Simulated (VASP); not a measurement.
# WS2 in VASP: further runs, part 2 of 2

VASP 6.6.1. Earlier steps stand in the parts before.

**3. Single point, PBE**

This run uses another cell than the first one.

The input, INCAR:

```
SYSTEM = WS2
ALGO = Normal
EDIFF = 1E-6
ENCUT = 520
GGA = PE
ISIF = 2
ISMEAR = 0
LASPH = .True.
LCHARG = .True.
LELF = .True.
LREAL = .False.
LVHAR = .True.
LWAVE = .False.
NBANDS = 20
NELM = 60
PREC = Accurate
SIGMA = 0.03
```

The input, KPOINTS:

```
k-points
0
Gamma
  10 10 2
  0 0 0
```

The input, POSCAR:

```
WS2
1.0
    3.1835163552      0.0000000000      0.0000000000
   -1.5917581776      2.7570060369      0.0000000000
    0.0000000000      0.0000000000     16.9505778900
W S
1 2
Direct
    0.0000000000      0.0000000000      0.0000000000
    0.3333333333      0.6666666667      0.0920005100
    0.3333333333      0.6666666667      0.9079994900
```

Potentials or basis: VASP PAW PBE potentials, release 64 (W_sv, S).

Launch:

```
cat potpaw_PBE.64/W_sv/POTCAR potpaw_PBE.64/S/POTCAR > POTCAR
mpirun -np 1 vasp_std > vasp.out
```

OUTCAR:

```text
SYSTEM = WS2
   EDIFF = 1E-6
   ENCUT = 520
   GGA = PE
   ISIF = 2
   ISMEAR = 0
   LASPH = .True.
   LREAL = .False.
   NELM = 60
   PREC = Accurate

 ion  position               nearest neighbor table
   1  0.000  0.000  0.000-   2 2.41   3 2.41   2 2.41   3 2.41   2 2.41   3 2.41
   2  0.333  0.667  0.092-   1 2.41   1 2.41   1 2.41
   3  0.333  0.667  0.908-   1 2.41   1 2.41   1 2.41

  LATTYP: Found a hexagonal cell.
 ALAT       =     3.1835163552
 C/A-ratio  =     5.3244827413

  Lattice vectors:

 A1 = (   3.1835163552,   0.0000000000,   0.0000000000)
 A2 = (  -1.5917581776,   2.7570060369,   0.0000000000)
 A3 = (   0.0000000000,   0.0000000000,  16.9505778900)

Analysis of symmetry for initial positions (statically):
=====================================================================
 Subroutine PRICEL returns:
 Original cell was already a primitive cell.

 Routine SETGRP: Setting up the symmetry group for a
 hexagonal supercell.

 Subroutine GETGRP returns: Found 12 space group operations
 (whereof 12 operations were pure point group operations)
 out of a pool of 24 trial point group operations.

The static configuration has the point symmetry D_3h.

Analysis of symmetry for dynamics (positions and initial velocities):
=====================================================================
 Subroutine PRICEL returns:
 Original cell was already a primitive cell.

 Routine SETGRP: Setting up the symmetry group for a
 hexagonal supercell.

 Subroutine GETGRP returns: Found 12 space group operations
 (whereof 12 operations were pure point group operations)
 out of a pool of 24 trial point group operations.

The dynamic configuration has the point symmetry D_3h.

 Subroutine INISYM returns: Found 12 space group operations
 (whereof 12 operations are pure point group operations),
 and found     1 'primitive' translations

----------------------------------------------------------------------------------------

                                     Primitive cell

  volume of cell :     148.7748

  direct lattice vectors                    reciprocal lattice vectors
     3.183516355  0.000000000  0.000000000     0.314118066  0.181356150  0.000000000
    -1.591758178  2.757006037  0.000000000     0.000000000  0.362712300  0.000000000
     0.000000000  0.000000000 16.950577890     0.000000000  0.000000000  0.058995039

  length of vectors
     3.183516355  3.183516355 16.950577890     0.362712300  0.362712300  0.058995039

  position of ions in fractional coordinates (direct lattice)
     0.000000000  0.000000000  0.000000000
     0.333333333  0.666666667  0.092000510
     0.333333333  0.666666667  0.907999490

  ion indices of the primitive-cell ions
   primitive index   ion index
                 1           1
                 2           2
                 3           3

----------------------------------------------------------------------------------------

 KPOINTS: k-points

Automatic generation of k-mesh.
 Grid dimensions read from file:
 generate k-points for:   10   10    2

 Generating k-lattice:

  Cartesian coordinates                     Fractional coordinates (reciprocal lattice)
     0.031411807  0.018135615  0.000000000     0.100000000 -0.000000000  0.000000000
     0.000000000  0.036271230  0.000000000     0.000000000  0.100000000  0.000000000
     0.000000000  0.000000000  0.029497519     0.000000000  0.000000000  0.500000000

  Length of vectors
     0.036271230  0.036271230  0.029497519

  Shift w.r.t. Gamma in fractional coordinates (k-lattice)
     0.000000000  0.000000000  0.000000000

 Subroutine IBZKPT returns following result:
 ===========================================

 Found     28 irreducible k-points:

 Following reciprocal coordinates:
            Coordinates               Weight
  0.000000  0.000000  0.000000      1.000000
  0.100000  0.000000  0.000000      6.000000
  0.200000  0.000000  0.000000      6.000000
  0.300000  0.000000  0.000000      6.000000
  0.400000 -0.000000  0.000000      6.000000
[... 28 lines left out ...]
   NFREE  =      0    steps in history (QN), initial steepest desc. (CG)
   ISIF   =      2    stress and relaxation
   ISYM   =      2    0-nonsym 1-usesym 2-fastsym
   POTIM  = 0.5000    time-step for ionic-motion
   TEBEG  =    0.0;   TEEND  =   0.0 temperature during run
   PSTRESS=    0.0 pullay stress
   NELECT =      26.0000    total number of electrons
   NUPDOWN=      -1.0000    fix difference up-down
   EMIN   =  10.00;   EMAX   =-10.00  energy-range for DOS
   EFERMI =   0.00;   METHOD = LEGACY
   ISMEAR =     0;   SIGMA  =   0.03  broadening in eV -4-tet -1-fermi 0-gaus
   EFERMI_NEDOS =   21; number of points for ismear=-14 and -15
   IALGO  =     38    algorithm
   IMIX   =      4    mixing-type and parameters
     AMIX     =   0.40;   BMIX     =  1.00
     AMIX_MAG =   1.60;   BMIX_MAG =  1.00
  volume/ion in A,a.u.               =      49.59       334.66
  Fermi-wavevector in a.u.,A,eV,Ry     =   0.915285  1.729637 11.398226  0.837746
  Thomas-Fermi vector in A             =   2.040009
   LORBIT       =      0    0 simple, 1 ext, 2 COOP (PROOUT), +10 PAW based schemes
   GGA     = PE    functional components
   LHFCALC =     F    Hartree Fock is set to
   AEXX    =    0.0000 exact exchange contribution
   IVDW    =     0    specifies the selected vdW correction
   LEPSILON=     F    determine dielectric tensor
   LRPA    =     F    only Hartree local field effects (RPA)
 non-spin polarized calculation
 Gauss-broadening in eV      SIGMA  =   0.03
  energy-cutoff  :      520.00
  volume of cell :      148.77
 maximum number of plane-waves:      4035
 NGX is ok and might be reduce to    24
   NGX = 11   NGY = 11   NGZ = 63

 number of electron      25.9999999 magnetization

 Free energy of the ion-electron system (eV)
  ---------------------------------------------------
  ext. energy  EPLUGINS =         0.00000000
  ---------------------------------------------------
  free energy    TOTEN  =       -23.67124181 eV

  energy without entropy =      -23.67124181  energy(sigma->0) =      -23.67124181

 E-fermi :  -0.8790     XC(G=0):  -4.5416

 val. band max:       -1.2192624724   @ k =   0.0000   0.0000   0.5000
 cond. band min:       0.7843673726   @ k =   0.3000   0.3000   0.0000
 fundamental gap:      2.0036298451
 Fermi energy:        -0.8790049203

 k-point     1 :       0.0000    0.0000    0.0000
  band No.  band energies     occupation
      1     -75.2302      2.00000
      2     -39.4669      2.00000
      3     -39.3221      2.00000
      4     -39.3221      2.00000
      5     -15.9880      2.00000
      6     -14.3224      2.00000
[... 12 lines left out ...]
     19       4.2545      0.00000
[... 513 lines left out ...]
      4     -39.4055      2.00000
      5     -13.8823      2.00000
      6     -13.5892      2.00000
[... 12 lines left out ...]
     19       6.9200      0.00000
     20       7.0221      0.00000

 [... further k-points ...]

------------------------ aborting loop because EDIFF is reached ----------------------------------------

  FORCE on cell =-STRESS in cart. coord.  units (eV):
  Direction    XX          YY          ZZ          XY          YZ          ZX
  --------------------------------------------------------------------------------------
  -------------------------------------------------------------------------------------
  Total        0.4024665      0.4024665      0.7915275     -0.0000000     -0.0000000      0.0000000
  in kB        4.3342209      4.3342209      8.5240752     -0.0000000     -0.0000000      0.0000000
  external PRESSURE =       5.7308390 kB  Pullay stress =       0.0000000 kB

 VOLUME and BASIS-vectors are now :
 -----------------------------------------------------------------------------
  energy-cutoff  :      520.00
  volume of cell :      148.77
      direct lattice vectors                 reciprocal lattice vectors
     3.183516355  0.000000000  0.000000000     0.314118066  0.181356150  0.000000000
    -1.591758178  2.757006037  0.000000000     0.000000000  0.362712300  0.000000000
     0.000000000  0.000000000 16.950577890     0.000000000  0.000000000  0.058995039

 POSITION                                       TOTAL-FORCE (eV/Angst)
 -----------------------------------------------------------------------------------
      0.00000      0.00000      0.00000        -0.000000      0.000000      0.000000
     -0.00000      1.83800      1.55946         0.000000      0.000000      0.262956
     -0.00000      1.83800     15.39112         0.000000     -0.000000     -0.262956
 -----------------------------------------------------------------------------------
    total drift:                                0.000000     -0.000000     -0.000000

  FREE ENERGIE OF THE ION-ELECTRON SYSTEM (eV)
  ---------------------------------------------------
  free  energy   TOTEN  =       -23.6712418139 eV

  energy  without entropy=      -23.6712418139  energy(sigma->0) =      -23.67124181
```

OSZICAR:

```text
N       E                     dE             d eps       ncg     rms          rms(c)
DAV:   1     0.177272486842E+03    0.17727E+03   -0.12246E+04  1328   0.111E+03
DAV:   2    -0.104773406406E+02   -0.18775E+03   -0.18186E+03  1432   0.267E+02
DAV:   3    -0.247938913333E+02   -0.14317E+02   -0.14205E+02  1500   0.683E+01
[... 14 lines left out ...]
DAV:  18    -0.236712256252E+02   -0.31410E-04   -0.18533E-06  1088   0.588E-03    0.114E-02
DAV:  19    -0.236712331397E+02   -0.75145E-05   -0.29931E-07  1152   0.252E-03    0.572E-03
DAV:  20    -0.236712404180E+02   -0.72783E-05   -0.55329E-07  1136   0.247E-03    0.229E-03
DAV:  21    -0.236712417467E+02   -0.13288E-05   -0.78592E-08   984   0.112E-03    0.333E-03
DAV:  22    -0.236712418139E+02   -0.67195E-07   -0.70663E-09   860   0.478E-04
   1 F= -.23671242E+02 E0= -.23671242E+02  d E =-.229237E-59
```

stdout:

```text
POSCAR found type information on POSCAR W S
 POSCAR found :  2 types and       3 ions
 scaLAPACK will be used
 LDA part: xc-table for (Slater+PW92), standard interpolation
 POSCAR, INCAR and KPOINTS ok, starting setup
 FFT: planning ... GRIDC
 FFT: planning ... GRID_SOFT
 FFT: planning ... GRID
 WAVECAR not read
 entering main loop
```

It took 2.3 min on 1 thread of Intel Xeon 8259CL, shared host; peak memory 0.28 GiB.

Results:

| Item | Value |
| --- | --- |
| Free energy | -23.6712 eV |
| Largest force | 0.263 eV/Å |
| Band gap on the k mesh | 2.00 eV (least direct gap 2.16 eV) |

Forces in eV/Å, atoms in the order of the input:
```
W    0.000  0.000  0.000
S    0.000  0.000  0.263
S    0.000  0.000 -0.263
```

Levels at points of the mesh, in eV from the valence-band top:
```
           k point  band 11  band 12  band 13  band 14  band 15  band 16
(0.00, 0.00, 0.00)    -1.65    -1.65     0.00     2.90     2.90     3.08
(0.50, 0.00, 0.00)    -2.11    -1.30    -0.92     2.85     3.32     4.09
(0.00, 0.00, 0.50)    -1.65    -1.65     0.00     2.90     2.90     3.08
(0.50, 0.00, 0.50)    -2.11    -1.30    -0.92     2.85     3.32     4.09
```

Caveat: spin-orbit coupling is left out, which moves the levels of the heavy elements.

**4. Single point, BLYP+D4**

This run uses another cell than the first one.

The input, INCAR:

```
AGGAC = 1.0 ; AGGAX = 1.0
ALDAC = 0.0 ; ALDAX = 1.0
ALGO = Normal ; EDIFF = 1E-6
ENCUT = 520 ; GGA = B5
ISIF = 2 ; ISMEAR = -1
IVDW = 13 ; LASPH = True
LCHARG = False ; LREAL = False
LWAVE = False ; NBANDS = 20
NELM = 80 ; PREC = Accurate
SIGMA = 0.05 ; VDW_A1 = 0.44488865
VDW_A2 = 4.0933009 ; VDW_S6 = 1.0
VDW_S8 = 2.34076671
```

The input, KPOINTS:

```
k-points
0
Gamma
  10 10 2
```

The input, POSCAR:

```
WS2
1.0
    3.1990666572      0.0000000000      0.0000000000
   -1.5995333286      2.7704729936      0.0000000000
    0.0000000000      0.0000000000     16.9380008097
W S
1 2
Direct
    0.0000000000      0.0000000000      0.0000000000
    0.3333333333      0.6666666667      0.0932583294
    0.3333333333      0.6666666667      0.9067416706
```

Launch:

```
cat potpaw_PBE.64/W_sv/POTCAR potpaw_PBE.64/S/POTCAR > POTCAR
mpirun -np 1 vasp_std > vasp.out
```

Run time: 2.9 min. Hardware: 1 thread of Intel Xeon 8259CL, shared host; peak memory 0.28 GiB.

Results (log left out):

```yaml
Free_energy: -22.9170 eV
Largest_force: 0.036 eV/Å
Band_gap_on_the_k_mesh: 2.03 eV (least direct gap 2.13 eV)
Dispersion_energy_per_atom: -0.648 eV
```

Forces on the atoms (eV/Å):
```
W    0.000  0.000  0.000
S    0.000  0.000  0.036
S    0.000  0.000 -0.036
```

Levels at points of the mesh, in eV from the valence-band top:
```csv
k point,band 11,band 12,band 13,band 14,band 15,band 16
"(0.00, 0.00, 0.00)",-1.56,-1.56,0.00,2.90,2.90,2.98
"(0.50, 0.00, 0.00)",-2.06,-1.19,-0.76,2.78,3.23,4.07
"(0.00, 0.00, 0.50)",-1.56,-1.56,0.00,2.90,2.90,2.98
"(0.50, 0.00, 0.50)",-2.06,-1.19,-0.76,2.78,3.23,4.07
```

Caveat: the PAW data sets were made with another functional, which shifts forces and pressure a little; spin-orbit coupling is left out, which moves the levels of the heavy elements.

**5. Relaxation of cell and atoms, BLYP+D3(BJ)**

This run uses another cell than the first one.

The input, INCAR:

```
SYSTEM = WS2
PREC = Accurate
ENCUT = 600
EDIFF = 1E-7
ISMEAR = -1
SIGMA = 0.05
LREAL = .False.
LASPH = .True.
NELM = 60
ALGO = Normal
ISIF = 3
LWAVE = .False.
LCHARG = .False.
GGA = B5
ALDAX = 1.0
AGGAX = 1.0
AGGAC = 1.0
ALDAC = 0.0
IVDW = 12
VDW_S6 = 1.0
VDW_S8 = 2.6996
VDW_A1 = 0.4298
VDW_A2 = 4.2359
IBRION = 2
NSW = 60
EDIFFG = -0.01
```

The input, KPOINTS:

```
Automatic mesh
0
Gamma
  10 10 2
  0 0 0
```

The input, POSCAR:

```
WS2
1.0
    3.1835163552      0.0000000000      0.0000000000
   -1.5917581776      2.7570060369      0.0000000000
    0.0000000000      0.0000000000     16.9505778900
W S
1 2
Direct
    0.0000000000      0.0000000000      0.0000000000
    0.3333333333      0.6666666667      0.0920005100
    0.3333333333      0.6666666667      0.9079994900
```

Launch:

```
cat potpaw_PBE.64/W_sv/POTCAR potpaw_PBE.64/S/POTCAR > POTCAR
mpirun -np 1 vasp_std > vasp.out
```

It took 56 min on 1 thread of Intel Xeon 8259CL, shared host; peak memory 0.41 GiB.

The run converged. Its results:

| Quantity | Value |
| --- | --- |
| Free energy | -23.1095 eV |
| Relaxed cell | a = 3.195 Å, b = 3.195 Å, c = 17.100 Å, α = 90.00°, β = 90.00°, γ = 120.00° |
| Space group after relaxing (to 0.1 Å) | P-6m2 (No. 187) |
| Energy gained by relaxing | 5.4 meV/atom |
| Ionic steps | 9 |
| Largest force after relaxing | 0.006 eV/Å |
| Band gap on the k mesh | 2.07 eV (least direct gap 2.14 eV) |
| Dispersion energy per atom | -0.713 eV |

Forces in eV/Å, atoms in the order of the input:
```
W    0.000  0.000  0.000
S    0.000  0.000  0.006
S    0.000  0.000 -0.006
```

The path:
```
step  energy change (eV)  largest force (eV/Å)  pressure (GPa)  volume (Å³)
   1              0.0000                0.5508            1.30       148.77
   2              0.0596                1.0235           -2.63       157.62
   3             -0.0160                0.0126           -0.07       151.48
   4             -0.0160                0.0239           -0.04       151.42
   5             -0.0160                0.0339           -0.02       151.36
   6             -0.0161                0.0160            0.02       151.15
   7             -0.0161                0.0158            0.02       151.14
   8             -0.0161                0.0086           -0.04       151.25
   9             -0.0161                0.0060            0.00       151.19
```

Final structure:
```xyz
3
Lattice="3.1952 0.0000 0.0000 -1.5976 2.7671 0.0000 0.0000 0.0000 17.0999" Properties=species:S:1:pos:R:3 pbc="T T T"
W     0.0000    0.0000    0.0000
S     0.0000    1.8447    1.5830
S     0.0000    1.8447   15.5169
```

Levels at points of the mesh, in eV from the valence-band top:
```csv
k point,band 9,band 10,band 11,band 12,band 13,band 14,band 15,band 16,band 17
"(0.00, 0.00, 0.00)",-2.68,-2.04,-1.52,-1.52,0.00,2.93,2.93,3.00,3.00
"(0.50, 0.00, 0.00)",-4.19,-3.24,-2.06,-1.16,-0.75,2.82,3.27,4.09,4.66
"(0.00, 0.00, 0.50)",-2.68,-2.04,-1.52,-1.52,0.00,2.93,2.93,3.00,3.00
"(0.50, 0.00, 0.50)",-4.19,-3.24,-2.06,-1.16,-0.75,2.82,3.27,4.09,4.66
```

Caveat: the PAW data sets were made with another functional, which shifts forces and pressure a little; spin-orbit coupling is left out, which moves the levels of the heavy elements.

**6. Relaxation of cell and atoms, BLYP+D4**

This run uses another cell than the first one.

The input, INCAR:

```
SYSTEM = WS2
PREC = Accurate ; ENCUT = 600
EDIFF = 1E-7 ; ISMEAR = -1
SIGMA = 0.05 ; LREAL = .FALSE.
LASPH = .TRUE. ; NELM = 100
ALGO = Normal ; ISIF = 3
LWAVE = .FALSE. ; LCHARG = .FALSE.
GGA = B5 ; ALDAX = 1.0
AGGAX = 1.0 ; AGGAC = 1.0
ALDAC = 0.0 ; IVDW = 13
VDW_S6 = 1.0 ; VDW_S8 = 2.34076671
VDW_A1 = 0.44488865 ; VDW_A2 = 4.0933009
IBRION = 2 ; NSW = 60
EDIFFG = -0.01
```

The input, KPOINTS:

```
regular mesh
0
G
  10 10 2
  0 0 0
```

POSCAR is that of step 5.

Potentials or basis: VASP PAW PBE potentials, release 64 (W_sv, S).

Launch:

```
cat potpaw_PBE.64/W_sv/POTCAR potpaw_PBE.64/S/POTCAR > POTCAR
mpirun -np 1 vasp_std > vasp.out
```

It took 20 min on 1 thread of Intel Xeon 8259CL, shared host; peak memory 0.39 GiB.

The run converged. Its results:

| Item | Value |
| --- | --- |
| Free energy | -22.9192 eV |
| Relaxed cell | a = 3.202 Å, b = 3.202 Å, c = 17.089 Å, α = 90.00°, β = 90.00°, γ = 120.00° |
| Space group after relaxing (to 0.1 Å) | P-6m2 (No. 187) |
| Energy gained by relaxing | 6.0 meV/atom |
| Ionic steps | 4 |
| Largest force after relaxing | 0.004 eV/Å |
| Band gap on the k mesh | 2.02 eV (least direct gap 2.12 eV) |
| Dispersion energy per atom | -0.647 eV |

Forces in eV/Å, atoms in the order of the input:
```
W    0.000  0.000  0.000
S    0.000  0.000 -0.004
S    0.000  0.000  0.004
```

The path:
| step | energy change (eV) | largest force (eV/Å) | pressure (GPa) | volume (Å³) |
| --- | --- | --- | --- | --- |
| 1 | 0.0000 | 0.5389 | 1.46 | 148.77 |
| 2 | 0.0666 | 1.0750 | -2.76 | 158.69 |
| 3 | -0.0181 | 0.0173 | -0.03 | 151.81 |
| 4 | -0.0181 | 0.0036 | 0.00 | 151.73 |

Final structure:
```
CELL_PARAMETERS angstrom
3.20187 0.00000 0.00000
-1.60093 2.77290 0.00000
0.00000 0.00000 17.08940
ATOMIC_POSITIONS crystal
W 0.00000 0.00000 0.00000
S 0.33333 0.66667 0.09249
S 0.33333 0.66667 0.90751
```

Levels at points of the mesh, in eV from the valence-band top:
| k point | band 10 | band 11 | band 12 | band 13 | band 14 | band 15 | band 16 | band 17 |
| --- | --- | --- | --- | --- | --- | --- | --- | --- |
| (0.00, 0.00, 0.00) | -2.04 | -1.56 | -1.56 | 0.00 | 2.89 | 2.89 | 2.97 | 2.97 |
| (0.50, 0.00, 0.00) | -3.27 | -2.06 | -1.20 | -0.76 | 2.77 | 3.22 | 4.06 | 4.62 |
| (0.00, 0.00, 0.50) | -2.04 | -1.56 | -1.56 | 0.00 | 2.89 | 2.89 | 2.97 | 2.97 |
| (0.50, 0.00, 0.50) | -3.27 | -2.06 | -1.20 | -0.76 | 2.77 | 3.22 | 4.06 | 4.62 |

Caveat: the PAW data sets were made with another functional, which shifts forces and pressure a little; spin-orbit coupling is left out, which moves the levels of the heavy elements.

**7. The runs side by side**

```csv
task,level,cell,cutoff (eV),smearing,gap on the mesh (eV),relaxed volume (Å³/atom),largest force (eV/Å)
single point,PBE+D4,"a = 3.158, b = 3.158, c = 16.945 Å, angles 90.0, 90.0, 120.0°, 3 atoms, atomic positions A",520,fermi-dirac 0.05 eV,2.22,-,-
single point,PBE,"a = 3.184, b = 3.184, c = 16.951 Å, angles 90.0, 90.0, 120.0°, 3 atoms, atomic positions B",520,gaussian 0.03 eV,2.00,-,0.26
single point,BLYP+D4,"a = 3.199, b = 3.199, c = 16.938 Å, angles 90.0, 90.0, 120.0°, 3 atoms, atomic positions A",520,fermi-dirac 0.05 eV,2.03,-,0.04
relaxation of cell and atoms,BLYP+D3(BJ),"relaxed from a = 3.184, b = 3.184, c = 16.951 Å, angles 90.0, 90.0, 120.0°, 3 atoms, atomic positions B",600,fermi-dirac 0.05 eV,2.07,50.40,0.01
relaxation of cell and atoms,BLYP+D4,"relaxed from a = 3.184, b = 3.184, c = 16.951 Å, angles 90.0, 90.0, 120.0°, 3 atoms, atomic positions B",600,fermi-dirac 0.05 eV,2.02,50.58,-
```

Alike in all rows: potentials or basis VASP PAW PBE potentials, release 64 (W_sv, S); no spin polarisation; k mesh 10 × 10 × 2.

Caveats: spin-orbit coupling is left out, which moves the levels of the heavy elements; the PAW data sets were made with another functional, which shifts forces and pressure a little (at least some runs).

Total energies depend on the potentials used, so only differences within one code and one set of settings carry meaning.
